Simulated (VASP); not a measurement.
Zr2S: single point with PBE

Zr2S, a slab with vacuum:

```
Zr S
1.0
     3.31341    0.00000    0.00000
    -1.65671    2.86950    0.00000
     0.00000    0.00000   22.33780
Zr S
4 2
Cartesian
  0.0000 1.9130 6.3155
  1.6567 0.9565 12.4884
  0.0000 1.9130 9.8494
  1.6567 0.9565 16.0223
  0.0000 1.9130 14.2879
  1.6567 0.9565 8.0499
```

```yaml
Program: VASP 6.6.1
Task: single point
Functional: PBE
Potentials_or_basis: VASP PAW PBE potentials, release 64 (Zr_sv, S)
Cutoff: 520 eV
k_mesh: 6 × 6 × 1
Occupations: gaussian, width 0.1 eV
Spin: no spin polarisation
Dipole_correction: no
Further_INCAR_settings: ALGO = Normal; EDIFF = 1e-06; NBANDS = 39
```

| Property | Result |
| --- | --- |
| Largest force | 0.039 eV/Å |
| Band gap on the k mesh | zero (band 30 reaches 4.01 eV, above the bottom of band 31 at 3.37 eV) |

Forces on the atoms (eV/Å):
```
Zr   0.000  0.000  0.002
Zr   0.000  0.000 -0.039
Zr   0.000  0.000  0.039
Zr   0.000  0.000 -0.002
S    0.000  0.000  0.033
S    0.000  0.000 -0.033
```

Levels at points of the mesh, in eV from the Fermi level:
| k point | band 26 | band 27 | band 28 | band 29 | band 30 | band 31 | band 32 | band 33 |
| --- | --- | --- | --- | --- | --- | --- | --- | --- |
| (0.00, 0.00, 0.00) | -2.73 | -0.91 | -0.60 | -0.44 | 0.40 | 0.52 | 0.52 | 0.73 |
| (0.50, 0.00, 0.00) | -1.64 | -1.58 | -1.36 | -0.92 | 0.45 | 0.48 | 0.81 | 1.39 |

Run time: 110 s on 1 thread of Intel(R) Xeon(R) Platinum 8559C (Emerald Rapids) (shared host), peak memory 0.35 GiB.

Caveat: the k points lie up to 0.36 Å⁻¹ apart.
